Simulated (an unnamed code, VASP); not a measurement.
**One calculation of SiC, two programs**

Contents of POSCAR:

```
SiC
1.0
    3.2020000000      0.0000000000      0.0000000000
   -1.6010000000      2.7730133429      0.0000000000
    0.0000000000      0.0000000000     28.0000000000
C Si
1 1
Direct
    0.3333333333      0.6666666667      0.5051071429
    0.6666666667      0.3333333333      0.4948928571
```

The input INCAR.step1:

```
SYSTEM = SiC
PREC = Accurate
ENCUT = 580
ISMEAR = 0
SIGMA = 0.02
LREAL = .FALSE.
LASPH = .TRUE.
NELM = 120
LDIPOL = .TRUE.
IDIPOL = 3
DIPOL = 0.5 0.5 0.500
NBANDS = 11
GGA = PE
ALGO = Normal
EDIFF = 1E-5
LWAVE = .TRUE.
LCHARG = .FALSE.
GGA_COMPAT = .FALSE.
NELMDL = -8
```

The input INCAR.step2:

```
SYSTEM = SiC
PREC = Accurate
ENCUT = 580
EDIFF = 1E-6
ISMEAR = 0
SIGMA = 0.02
LREAL = .FALSE.
LASPH = .TRUE.
NELM = 120
ALGO = Normal
ISIF = 2
LWAVE = .FALSE.
LCHARG = .FALSE.
LDIPOL = .TRUE.
IDIPOL = 3
DIPOL = 0.5 0.5 0.500
METAGGA = R2SCAN
LMIXTAU = .TRUE.
NBANDS = 11
ISTART = 1
GGA_COMPAT = .FALSE.
```

File KPOINTS:

```
regular mesh
0
G
  9 9 1
  0 0 0
```

Input for the unnamed code:

```yaml
crystal:
  lattice:
    - [3.202, 0.0, 0.0]
    - [-1.601, 2.7730133429, 0.0]
    - [0.0, 0.0, 28.0]
  atoms:
    - { symbol: C, position: [0.3333333333, 0.6666666667, 0.5051071429] }
    - { symbol: Si, position: [0.6666666667, 0.3333333333, 0.4948928571] }
  periodic: [true, true, false]
basis:
  ecutwfc: 500
kpoints:
  mp_grid: { grid: [9, 9, 1] }
hamiltonian:
  xc: r2scan
scf:
  occupations: { method: gaussian, width: 0.02 }
output:
  forces: true
  stress: true
  eigenvalues: true
  write_density: true
  write_potential: true
  elf: true
  volumetric_format: npy
```

Alike in both runs: task single point; functional r2SCAN; k mesh 9 × 9 × 1; occupations gaussian, width 0.02 eV; no spin polarisation.

|  | VASP | unnamed code |
| --- | --- | --- |
| version | VASP 6.6.1 | unnamed code |
| potentials or method | VASP PAW PBE potentials, release 64 (C, Si), cutoff 580 eV | scalar-relativistic, plane waves, PAW |
| valence electrons in the cell | 8 | 8 |

VASP gave:

- gap on the k mesh at the Fermi level (eV): 2.05
- least direct gap on the mesh (eV): 2.05
- rms of the force components (eV/Å): 1.054

Q: Estimate the unnamed code's values.

A: gap on the k mesh at the Fermi level (eV): 2.06; least direct gap on the mesh (eV): 2.06; rms of the force components (eV/Å): 1.049.

VASP's potentials were made for PBE, not for r2SCAN. Atom by atom the forces differ by 0.004 eV/Å (rms over components). The unnamed code's warnings: xc potential rough in thin density.

Cost of the runs:

- unnamed code: 15 s of wall time on 1 thread of an Arm Neoverse V1, started by `dft run input.yaml --threads 1 --pin off --max-ram 3072MiB --backend cpu --events-out ev --progress --plain --runs-dir out`.

Each time is that of a single run on a shared host, so it is rough. A run may also have computed things that aren't shown. The unnamed code was a development build. These times show the scale of the cost.
